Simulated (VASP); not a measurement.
# MgH2 (P4_2/mnm) in VASP: dielectric tensor with r2SCAN

Aim: the dielectric tensor of MgH2 with r2SCAN.

Program: VASP 6.6.1. These are calculated values, not measurements. Logs are shortened: lines on timing, memory, paths and dates and some standing lists are left out, and cuts for length are marked.

### Step 1. The cell of the first run

It takes space group P4_2/mnm (No. 136, tetragonal). Conventional cell: a = 4.485 Å, b = 4.485 Å, c = 2.996 Å, α = 90.00°, β = 90.00°, γ = 90.00°. Within 2.6 Å of Mg (site symmetry mmm) lie 6 H at 1.93 to 1.94 Å. Within 2.6 Å of H (site symmetry m2m) lie 3 Mg at 1.93 to 1.94 Å and 1 H at 2.48 Å.

### Step 2. Dielectric tensor, r2SCAN

Input file INCAR:

```
SYSTEM = MgH2
PREC     = Accurate       ! precision mode
ENCUT    = 580            ! plane-wave cutoff, eV
EDIFF    = 1E-8           ! SCF threshold, eV
ISMEAR   = 0              ! smearing method
SIGMA    = 0.01           ! smearing width, eV
LREAL    = .FALSE.        ! projectors in reciprocal space
LASPH    = .TRUE.         ! aspherical terms in the spheres
NELM     = 120            ! most SCF steps
ALGO     = Normal         ! electronic algorithm
ISIF     = 2              ! what is computed and relaxed
LWAVE    = .FALSE.        ! write WAVECAR
LCHARG   = .FALSE.        ! write CHGCAR
METAGGA  = R2SCAN         ! meta-GGA
LMIXTAU  = .TRUE.       
LCALCEPS = .TRUE.       
GGA_COMPAT= .FALSE.
```

Input file KPOINTS:

```
regular mesh
0
G
  6 6 8
  0 0 0
```

Input file POSCAR:

```
MgH2
1.0
    4.4849452995      0.0000000000      0.0000000000
    0.0000000000      4.4849452995      0.0000000000
    0.0000000000      0.0000000000      2.9964065034
Mg H
2 4
Direct
    0.0000000000      0.0000000000      0.0000000000
    0.5000000000      0.5000000000      0.5000000000
    0.3046827735      0.3046827735      0.0000000000
    0.1953172265      0.8046827735      0.5000000000
    0.6953172265      0.6953172265      0.0000000000
    0.8046827735      0.1953172265      0.5000000000
```

Potentials or basis: VASP PAW PBE potentials, release 64 (Mg, H).

Launch:

```
cat potpaw_PBE.64/Mg/POTCAR potpaw_PBE.64/H/POTCAR > POTCAR
mpirun -np 1 vasp_std > vasp.out
```

OUTCAR:

```text
SYSTEM = MgH2
   PREC = Accurate
   ENCUT = 580
   EDIFF = 1E-8
   ISMEAR = 0
   LREAL = .FALSE.
   LASPH = .TRUE.
   NELM = 120
   ISIF = 2
   METAGGA = R2SCAN

 ion  position               nearest neighbor table
   1  0.000  0.000  0.000-   3 1.93   5 1.93   4 1.94   6 1.94   4 1.94   6 1.94   2 3.51   2 3.51
                             2 3.51   2 3.51   2 3.51   2 3.51   2 3.51   2 3.51
   2  0.500  0.500  0.500-   4 1.93   6 1.93   5 1.94   3 1.94   3 1.94   5 1.94   1 3.51   1 3.51
                             1 3.51   1 3.51   1 3.51   1 3.51   1 3.51   1 3.51
   3  0.305  0.305  0.000-   1 1.93   2 1.94   2 1.94
   4  0.195  0.805  0.500-   2 1.93   1 1.94   1 1.94
   5  0.695  0.695  0.000-   1 1.93   2 1.94   2 1.94
   6  0.805  0.195  0.500-   2 1.93   1 1.94   1 1.94

  LATTYP: Found a simple tetragonal cell.
 ALAT       =     4.4849452995
 C/A-ratio  =     0.6681032439

  Lattice vectors:

 A1 = (   4.4849452995,   0.0000000000,   0.0000000000)
 A2 = (   0.0000000000,   4.4849452995,   0.0000000000)
 A3 = (   0.0000000000,   0.0000000000,   2.9964065034)

Analysis of symmetry for initial positions (statically):
=====================================================================
 Subroutine PRICEL returns:
 Original cell was already a primitive cell.

 Routine SETGRP: Setting up the symmetry group for a
 simple tetragonal supercell.

 Subroutine GETGRP returns: Found 16 space group operations
 (whereof  8 operations were pure point group operations)
 out of a pool of 16 trial point group operations.

The static configuration has the point symmetry D_2h.
 The point group associated with its full space group is D_4h.

Analysis of symmetry for dynamics (positions and initial velocities):
=====================================================================
 Subroutine PRICEL returns:
 Original cell was already a primitive cell.

 Routine SETGRP: Setting up the symmetry group for a
 simple tetragonal supercell.

 Subroutine GETGRP returns: Found 16 space group operations
 (whereof  8 operations were pure point group operations)
 out of a pool of 16 trial point group operations.

The dynamic configuration has the point symmetry D_2h.
 The point group associated with its full space group is D_4h.

 Subroutine INISYM returns: Found 16 space group operations
 (whereof  8 operations are pure point group operations),
 and found     1 'primitive' translations

----------------------------------------------------------------------------------------

                                     Primitive cell

  volume of cell :      60.2719

  direct lattice vectors                    reciprocal lattice vectors
     4.484945299  0.000000000  0.000000000     0.222968160  0.000000000  0.000000000
     0.000000000  4.484945299  0.000000000     0.000000000  0.222968160  0.000000000
     0.000000000  0.000000000  2.996406503     0.000000000  0.000000000  0.333733090

  length of vectors
     4.484945299  4.484945299  2.996406503     0.222968160  0.222968160  0.333733090

  position of ions in fractional coordinates (direct lattice)
     0.000000000  0.000000000  0.000000000
     0.500000000  0.500000000  0.500000000
     0.304682773  0.304682773  0.000000000
     0.195317227  0.804682773  0.500000000
     0.695317227  0.695317227  0.000000000
     0.804682773  0.195317227  0.500000000

  ion indices of the primitive-cell ions
   primitive index   ion index
                 1           1
                 2           2
                 3           3
                 4           4
                 5           5
                 6           6

----------------------------------------------------------------------------------------

 KPOINTS: regular mesh

Automatic generation of k-mesh.
 Grid dimensions read from file:
 generate k-points for:    6    6    8
[... 69 lines left out ...]
   NFREE  =      0    steps in history (QN), initial steepest desc. (CG)
   ISIF   =      2    stress and relaxation
   ISYM   =      2    0-nonsym 1-usesym 2-fastsym
   POTIM  = 0.5000    time-step for ionic-motion
   TEBEG  =    0.0;   TEEND  =   0.0 temperature during run
   PSTRESS=    0.0 pullay stress
   NELECT =       8.0000    total number of electrons
   NUPDOWN=      -1.0000    fix difference up-down
   EMIN   =  10.00;   EMAX   =-10.00  energy-range for DOS
   EFERMI =   0.00;   METHOD = LEGACY
   ISMEAR =     0;   SIGMA  =   0.01  broadening in eV -4-tet -1-fermi 0-gaus
   EFERMI_NEDOS =   21; number of points for ismear=-14 and -15
   IALGO  =     38    algorithm
   IMIX   =      4    mixing-type and parameters
     AMIX     =   0.40;   BMIX     =  1.00
     AMIX_MAG =   1.60;   BMIX_MAG =  1.00
  volume/ion in A,a.u.               =      10.05        67.79
  Fermi-wavevector in a.u.,A,eV,Ry     =   0.835090  1.578091  9.488361  0.697375
  Thomas-Fermi vector in A             =   1.948590
   LORBIT       =      0    0 simple, 1 ext, 2 COOP (PROOUT), +10 PAW based schemes
   METAGGA = R2SCAN    functional components
   LHFCALC =     F    Hartree Fock is set to
   AEXX    =    0.0000 exact exchange contribution
   IVDW    =     0    specifies the selected vdW correction
   LEPSILON=     F    determine dielectric tensor
   LRPA    =     F    only Hartree local field effects (RPA)
   LRPA       =     F
 non-spin polarized calculation
 Gauss-broadening in eV      SIGMA  =   0.01
  energy-cutoff  :      580.00
  volume of cell :       60.27
 maximum number of plane-waves:      1944
 NGX is ok and might be reduce to    36

 Total electronic dipole moment: p[elc]=(     0.00000    -0.00000    -0.00000 ) |e| Angst

 Total electronic dipole moment: p[elc]=(     0.00000     0.00861     0.00000 ) |e| Angst

 number of electron       8.0000002 magnetization

 Free energy of the ion-electron system (eV)
  ---------------------------------------------------
  ext. energy  EPLUGINS =         0.00000000
  ---------------------------------------------------
  free energy    TOTEN  =       -23.72944372 eV

  energy without entropy =      -23.72944372  energy(sigma->0) =      -23.72944372

 E-fermi :  -0.7961     XC(G=0):  -8.7400

 val. band max:       -0.8386653104   @ k =   0.1667   0.1667   0.0000
 cond. band min:   10000.0000000000   @ k =   0.0000   0.0000   0.0000
 fundamental gap:  10000.8386653104
 Fermi energy:        -0.7960917461

 k-point     1 :       0.0000    0.0000    0.0000
  band No.  band energies     occupation
      1      -7.4307      2.00000
      2      -2.3082      2.00000
      3      -2.3082      2.00000
      4      -1.2328      2.00000
      5   10000.0000      0.00000
      6   10000.0000      0.00000
      7   10000.0000      0.00000
      8   10000.0000      0.00000
[... 243 lines left out ...]
 k-point    24 :       0.5000    0.0000    0.2500
  band No.  band energies     occupation
      1      -4.8786      2.00000
      2      -4.8786      2.00000
      3      -1.1653      2.00000
      4      -1.1653      2.00000
      5   10000.0000      0.00000
      6   10000.0000      0.00000
      7   10000.0000      0.00000
      8   10000.0000      0.00000

 [... further k-points ...]

------------------------ aborting loop because EDIFF is reached ----------------------------------------

            Ionic dipole moment: p[ion]=(    -4.48495    -4.48495    -5.99281 ) |e| Angst

 Total electronic dipole moment: p[elc]=(     0.00000    -0.00000     0.00869 ) |e| Angst

 MACROSCOPIC STATIC DIELECTRIC TENSOR (including local field effects)
 ------------------------------------------------------
           3.585318     0.000000     0.000000
          -0.000000     3.585318     0.000000
           0.000000     0.000000     3.609438
 ------------------------------------------------------

 PIEZOELECTRIC TENSOR (including local field effects) (e Angst)
          XX          YY          ZZ          XY          YZ          ZX
  --------------------------------------------------------------------------------
  x     0.00000     0.00000     0.00000     0.00000     0.00000     0.00000
  y     0.00000     0.00000     0.00000     0.00000     0.00000     0.00000
  z     0.00000     0.00000     0.00000     0.00000     0.00000     0.00000

 PIEZOELECTRIC TENSOR (including local field effects) (C/m^2)
          XX          YY          ZZ          XY          YZ          ZX
  --------------------------------------------------------------------------------
  x     0.00000     0.00000     0.00000     0.00000     0.00000     0.00000
  y     0.00000     0.00000     0.00000     0.00000     0.00000     0.00000
  z     0.00000     0.00000     0.00000     0.00000     0.00000     0.00000

 BORN EFFECTIVE CHARGES (including local field effects) (in |e|, cummulative output)
 ---------------------------------------------------------------------------------
 ion    1
    1     1.84491     0.11212     0.00000
    2     0.11212     1.84491     0.00000
    3     0.00000     0.00000     1.93615
 ion    2
    1     1.84491    -0.11212     0.00000
    2    -0.11212     1.84491     0.00000
    3     0.00000     0.00000     1.93615
 ion    3
    1    -0.92245    -0.20705     0.00000
    2    -0.20705    -0.92245     0.00000
    3     0.00000     0.00000    -0.96808
 ion    4
    1    -0.92245     0.20705     0.00000
    2     0.20705    -0.92245     0.00000
    3     0.00000     0.00000    -0.96808
 ion    5
    1    -0.92245    -0.20705     0.00000
    2    -0.20705    -0.92245     0.00000
    3     0.00000     0.00000    -0.96808
 ion    6
    1    -0.92245     0.20705     0.00000
    2     0.20705    -0.92245     0.00000
    3     0.00000     0.00000    -0.96808

  FORCE on cell =-STRESS in cart. coord.  units (eV):
  Direction    XX          YY          ZZ          XY          YZ          ZX
  --------------------------------------------------------------------------------------
  -------------------------------------------------------------------------------------
  Total       -0.1187333     -0.1187333     -0.1620355      0.0000000      0.0000000      0.0000000
  in kB       -3.1562261     -3.1562261     -4.3073051      0.0000000      0.0000000      0.0000000
  external PRESSURE =      -3.5399191 kB  Pullay stress =       0.0000000 kB

 VOLUME and BASIS-vectors are now :
 -----------------------------------------------------------------------------
  energy-cutoff  :      580.00
  volume of cell :       60.27
      direct lattice vectors                 reciprocal lattice vectors
     4.484945299  0.000000000  0.000000000     0.222968160  0.000000000  0.000000000
     0.000000000  4.484945299  0.000000000     0.000000000  0.222968160  0.000000000
     0.000000000  0.000000000  2.996406503     0.000000000  0.000000000  0.333733090

 POSITION                                       TOTAL-FORCE (eV/Angst)
 -----------------------------------------------------------------------------------
      0.00000      0.00000      0.00000         0.000000      0.000000      0.000000
      2.24247      2.24247      1.49820         0.000000      0.000000      0.000000
      1.36649      1.36649      0.00000         0.000272      0.000272      0.000000
      0.87599      3.60896      1.49820        -0.000272      0.000272      0.000000
      3.11846      3.11846      0.00000        -0.000272     -0.000272     -0.000000
      3.60896      0.87599      1.49820         0.000272     -0.000272     -0.000000
 -----------------------------------------------------------------------------------
    total drift:                                0.000000      0.000000      0.000000

  FREE ENERGIE OF THE ION-ELECTRON SYSTEM (eV)
  ---------------------------------------------------
  free  energy   TOTEN  =       -23.7294437229 eV

  energy  without entropy=      -23.7294437229  energy(sigma->0) =      -23.72944372
```

It took 12 min on 1 thread of Intel Xeon Platinum 8559C (Emerald Rapids), shared host; peak memory 0.35 GiB.

Results:

```
Band gap on the k mesh                  : 4.46 eV (least direct gap 5.25 eV)
Electronic dielectric tensor (diagonal) : 3.59, 3.59, 3.61
Born charges (mean of the diagonal)     : Mg +1.88; H -0.94 e
```

Levels at points of the mesh, in eV from the valence-band top:
```csv
k point,band 2,band 3,band 4,band 5,band 6,band 7
"(0.00, 0.00, 0.00)",-1.47,-1.47,-0.39,5.26,5.73,9.98
"(0.50, 0.00, 0.00)",-4.91,-0.51,-0.51,5.99,5.99,10.90
"(0.50, 0.50, 0.00)",-3.79,-2.77,-2.77,9.86,9.86,9.95
"(0.00, 0.00, 0.50)",-3.07,-0.10,-0.10,7.14,7.14,7.54
"(0.50, 0.00, 0.50)",-2.34,-1.06,-1.06,5.82,5.82,7.52
"(0.50, 0.50, 0.50)",-1.94,-0.98,-0.98,4.57,4.57,4.74
```

Electronic dielectric tensor:
```
3.59 0.00 0.00
0.00 3.59 0.00
0.00 0.00 3.61
```

Born effective charge tensors (e):
atom 1, Mg
```
1.84 0.11 0.00
0.11 1.84 0.00
0.00 0.00 1.94
```
atom 2, Mg
```
 1.84 -0.11  0.00
-0.11  1.84  0.00
 0.00  0.00  1.94
```
atom 3, H
```
-0.92 -0.21  0.00
-0.21 -0.92  0.00
 0.00  0.00 -0.97
```
atom 4, H
```
-0.92  0.21  0.00
 0.21 -0.92  0.00
 0.00  0.00 -0.97
```
atom 5, H
```
-0.92 -0.21  0.00
-0.21 -0.92  0.00
 0.00  0.00 -0.97
```
atom 6, H
```
-0.92  0.21  0.00
 0.21 -0.92  0.00
 0.00  0.00 -0.97
```

Dipole moments of the cell (e·Å, modulo the quantum): ionic -4.485, -4.485, -5.993; electronic 0.000, 0.000, 0.009

Caveat: the PAW data sets were made with another functional, which shifts forces and pressure a little. r2SCAN opens gaps a little over a GGA but as a rule still falls short of measured ones.

The gap in the log of VASP goes by the Fermi energy; the results here count the filled bands.